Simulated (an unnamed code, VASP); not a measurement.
**Two plane-wave programs on CaPb2F6**

INCAR

```
PREC = Accurate ; ENCUT = 520
EDIFF = 1E-7 ; ISMEAR = 0
SIGMA = 0.02 ; LREAL = Auto
LASPH = T ; NELM = 100
ALGO = Normal ; ISIF = 2
LWAVE = F ; LCHARG = F
GGA = PE ; NBANDS = 95
```

File KPOINTS:

```
Automatic mesh
0
Gamma
  3 3 3
```

Contents of POSCAR:

```
CaPb2F6
1.0
    5.8501800000      2.9257260000     -2.9254200000
    2.9249270000      5.8346300000      2.9082720000
    5.8502010000     -2.9259640000      2.9252230000
F Ca Pb
12 2 4
Direct
    0.4677456875      0.3329448442      0.6333940606
    0.7979586287      0.6463203916      0.6203319367
    0.9677730262      0.3329491096      0.1333816634
    0.2979385107      0.6463137469      0.1203654032
    0.6113708823      0.0196151032      0.1202072280
    0.1113607639      0.0196381029      0.6202310982
    0.3706482866      0.0195646276      0.8794917406
    0.7008096763      0.3329840727      0.8664318795
    0.8706395200      0.0196203723      0.3794812460
    0.2008353908      0.3329473711      0.3664370050
    0.5572051729      0.6463091084      0.3796162323
    0.0572243649      0.6462933283      0.8796104584
    0.8342850099      0.3329494573      0.4999283440
    0.3342724590      0.3329839510      0.9999092265
    0.4974108066      0.0066525622      0.4999295353
    0.9974081505      0.0066826676      0.9999469083
    0.6711425699      0.6592896529      0.9998831403
    0.1711568401      0.6592555041      0.4998911952
```

Input for the unnamed code:

```yaml
crystal:
  lattice:
    - [5.85018, 2.925726, -2.92542]
    - [2.924927, 5.83463, 2.908272]
    - [5.850201, -2.925964, 2.925223]
  atoms:
    - { symbol: F, position: [0.4677456875, 0.3329448442, 0.6333940606] }
    - { symbol: F, position: [0.7979586287, 0.6463203916, 0.6203319367] }
    - { symbol: F, position: [0.9677730262, 0.3329491096, 0.1333816634] }
    - { symbol: F, position: [0.2979385107, 0.6463137469, 0.1203654032] }
    - { symbol: F, position: [0.6113708823, 0.0196151032, 0.120207228] }
    - { symbol: F, position: [0.1113607639, 0.0196381029, 0.6202310982] }
    - { symbol: F, position: [0.3706482866, 0.0195646276, 0.8794917406] }
    - { symbol: F, position: [0.7008096763, 0.3329840727, 0.8664318795] }
    - { symbol: F, position: [0.87063952, 0.0196203723, 0.379481246] }
    - { symbol: F, position: [0.2008353908, 0.3329473711, 0.366437005] }
    - { symbol: F, position: [0.5572051729, 0.6463091084, 0.3796162323] }
    - { symbol: F, position: [0.0572243649, 0.6462933283, 0.8796104584] }
    - { symbol: Ca, position: [0.8342850099, 0.3329494573, 0.499928344] }
    - { symbol: Ca, position: [0.334272459, 0.332983951, 0.9999092265] }
    - { symbol: Pb, position: [0.4974108066, 0.0066525622, 0.4999295353] }
    - { symbol: Pb, position: [0.9974081505, 0.0066826676, 0.9999469083] }
    - { symbol: Pb, position: [0.6711425699, 0.6592896529, 0.9998831403] }
    - { symbol: Pb, position: [0.1711568401, 0.6592555041, 0.4998911952] }
basis:
  ecutwfc: 420
kpoints:
  mp_grid: { grid: [3, 3, 3] }
hamiltonian:
  xc: pbe
scf:
  occupations: { method: gaussian, width: 0.02 }
  n_extra_bands: 9
output:
  forces: true
  stress: true
  eigenvalues: true
  populations: true
  dos:
    method: { smearing: { sigma: 0.1, scheme: gaussian } }
    projected: true
    de: 0.02
  write_density: true
  write_potential: true
  elf: true
  volumetric_format: npy
```

Alike in both runs: task single point; functional PBE; k mesh 3 × 3 × 3; occupations gaussian, width 0.02 eV; no spin polarisation.

```csv
,VASP,unnamed code
version,VASP 6.6.1,unnamed code
potentials or method,"VASP PAW PBE potentials, release 64 (F, Ca_sv, Pb_d)","scalar-relativistic, plane waves, PAW"
plane-wave cutoff (eV),520,420
valence electrons in the cell,160,160
```

```tsv
	VASP	unnamed code	unnamed code less VASP
gap on the k mesh at the Fermi level (eV)	4.46	4.46	+0.004
least direct gap on the mesh (eV)	4.62	4.62	+0.003
pressure (GPa)	-0.1	0.0	+0.11
rms of the force components (eV/Å)	0.006	0.001	-0.0054
```

Atom by atom the forces differ by 0.007 eV/Å (rms over components).

Neither program's run includes spin-orbit coupling.

Run times:

- unnamed code: 12 s of wall time on 4 threads of an Intel Xeon Platinum 8488C (Sapphire Rapids), started by `dft run input.yaml --threads 4 --pin off --max-ram 9216MiB --backend cpu --events-out ev --progress --plain --runs-dir out`.

Each run was timed once on a shared host, so it is rough. A time includes anything else that the run computed. The unnamed code was a development build.
